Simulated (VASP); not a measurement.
The system is Pd2PtS3.

```
Pd Pt S
1.0
     4.52144    0.00000    0.00000
    -2.26072    3.91568    0.00000
     0.00000    0.00000    8.02276
Pd Pt S
2 1 3
Direct
  0.33333 0.66667 0.50000
  0.66667 0.33333 0.50000
  0.00000 0.00000 0.50000
  0.33333 0.66667 0.00000
  0.66667 0.33333 0.00000
  0.00000 0.00000 0.00000
```

The cell was generated, and may not be a known phase.

* Program: VASP 6.6.1
* Task: relaxation of cell and atoms
* Functional: PBE
* Potentials or basis: VASP PAW PBE potentials, release 64 (Pd, Pt, S)
* Cutoff: 600 eV
* k mesh: 6 × 6 × 2
* Occupations: gaussian, width 0.1 eV
* Spin: no spin polarisation

At the start: pressure -1.9 GPa; volume 23.67 Å³/atom.

Question: Where does the relaxation end?

Answer: Over 19 steps the energy falls by 781.9 meV/atom and the volume is 15.79 Å³/atom (-33.3 %); space group P6/mmm (No. 191, to 0.1 Å) before and after.

The path:
| step | energy change (eV) | largest force (eV/Å) | pressure (GPa) | volume (Å³) |
| --- | --- | --- | --- | --- |
| 1 | 0.0000 | 0.0000 | -1.91 | 142.04 |
| 2 | -0.0030 | 0.0000 | 1.60 | 136.32 |
| 3 | -0.0191 | 0.0000 | -0.15 | 139.00 |
| 4 | -0.0322 | 0.0000 | -0.19 | 137.64 |
| 5 | -0.0833 | 0.0000 | -0.29 | 133.52 |
| 6 | -0.2698 | 0.0000 | -0.40 | 125.27 |
| 7 | -1.5200 | 0.0000 | -0.41 | 108.65 |
| 8 | -0.5096 | 0.0000 | 69.66 | 74.95 |
| 9 | -2.4920 | 0.0000 | 0.11 | 102.13 |
| 10 | -4.1579 | 0.0000 | 11.38 | 88.59 |
| 11 | -4.1515 | 0.0000 | 17.50 | 85.70 |
| 12 | -4.1848 | 0.0000 | 13.96 | 87.25 |
| 13 | -4.2949 | 0.0000 | 11.76 | 88.16 |
| 14 | -4.5331 | 0.0000 | 5.92 | 90.92 |
| 15 | -4.6677 | 0.0000 | -2.69 | 96.58 |
| 16 | -4.6718 | 0.0000 | -1.69 | 95.81 |
| 17 | -4.6719 | 0.0000 | -1.52 | 95.64 |
| 18 | -4.6804 | 0.0000 | -1.13 | 95.39 |
| 19 | -4.6914 | 0.0000 | -0.01 | 94.74 |

Final structure:
```
Pd Pt S
1.0
     4.73505    0.00000    0.00000
    -2.36753    4.10068    0.00000
     0.00000    0.00000    4.87945
Pd Pt S
2 1 3
Cartesian
  0.0000 2.7338 2.4397
  2.3675 1.3669 2.4397
  0.0000 0.0000 2.4397
  0.0000 2.7338 0.0000
  2.3675 1.3669 0.0000
  0.0000 0.0000 0.0000
```

Caveat: the k points lie up to 0.64 Å⁻¹ apart in the final cell, too coarse for converged energies and pressures of a metal; the volume moved by over 15 % at a fixed basis, so the end points are rough.

Timing: the PBE cell relaxation behind this (6 atoms in its input) needed 12 min (wall time) on one MPI rank of AMD EPYC 7R13 (Zen 3). The command was `mpirun -np 1 vasp_std > vasp.out`. The host was shared with other jobs.
